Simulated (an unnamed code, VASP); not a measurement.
One calculation of NaHF2, two programs

File INCAR:

```
SYSTEM = NaHF2
  PREC = Accurate
  ENCUT = 520
  EDIFF = 1E-6
  ISMEAR = 0
  SIGMA = 0.05
  LREAL = .FALSE.
  LASPH = .TRUE.
  NELM = 100
  ALGO = Normal
  ISIF = 2
  LWAVE = .FALSE.
  LCHARG = .FALSE.
  NBANDS = 19
```

File KPOINTS:

```
Automatic mesh
0
G
  9 9 9
  0 0 0
```

POSCAR

```
NaHF2
1.0
    1.7284452171      0.9979183114      4.6388706988
   -1.7284452171      0.9979183114      4.6388706988
    0.0000000000     -1.9958366228      4.6388706988
Na H F
1 1 2
Direct
   -0.1613234629      0.0432264916      0.1180969713
    0.5000000000      0.5000000000      0.5000000000
    0.4100000000      0.4100000000      0.4100000000
    0.5900000000      0.5900000000      0.5900000000
```

Input for the unnamed code:

```yaml
crystal:
  lattice:
    - [1.7284452171, 0.9979183114, 4.6388706988]
    - [-1.7284452171, 0.9979183114, 4.6388706988]
    - [0.0, -1.9958366228, 4.6388706988]
  atoms:
    - { symbol: Na, position: [-0.1613234629, 0.0432264916, 0.1180969713] }
    - { symbol: H, position: [0.5, 0.5, 0.5] }
    - { symbol: F, position: [0.41, 0.41, 0.41] }
    - { symbol: F, position: [0.59, 0.59, 0.59] }
basis:
  ecutwfc: 420
kpoints:
  mp_grid: { grid: [9, 9, 9] }
hamiltonian:
  xc: lda
scf:
  occupations: { method: gaussian, width: 0.05 }
output:
  forces: true
  stress: true
  eigenvalues: true
```

Change from the starting cell: all Na atoms moved -0.500 Å, as atom 1 along Cartesian [1 1 0].

Alike in both runs: task single point; functional LDA; k mesh 9 × 9 × 9; occupations gaussian, width 0.05 eV; no spin polarisation.

```csv
,VASP,unnamed code
version,VASP 6.6.1,unnamed code
potentials or method,"VASP PAW LDA potentials, release 64 (Na_pv, H, F), cutoff 520 eV","scalar-relativistic, plane waves, PAW"
valence electrons in the cell,22,24
```

```tsv
	VASP	unnamed code	unnamed code less VASP
gap on the k mesh at the Fermi level (eV)	6.34	6.37	+0.033
least direct gap on the mesh (eV)	6.52	6.56	+0.032
pressure (GPa)	-0.9	-1.0	-0.13
traceless stress, the component that is largest in VASP (GPa)	-10.75	-11.17	-0.422
rms of the force components (eV/Å)	1.585	1.577	-0.0075
```

LDA's correlation is that of Perdew and Zunger in VASP and of Perdew and Wang (1992) in the unnamed code. Atom by atom the forces differ by 0.031 eV/Å (rms over components). VASP's potentials hold 22 valence electrons a cell and the unnamed code's 24, so a difference there can come from the potentials and not from the codes.
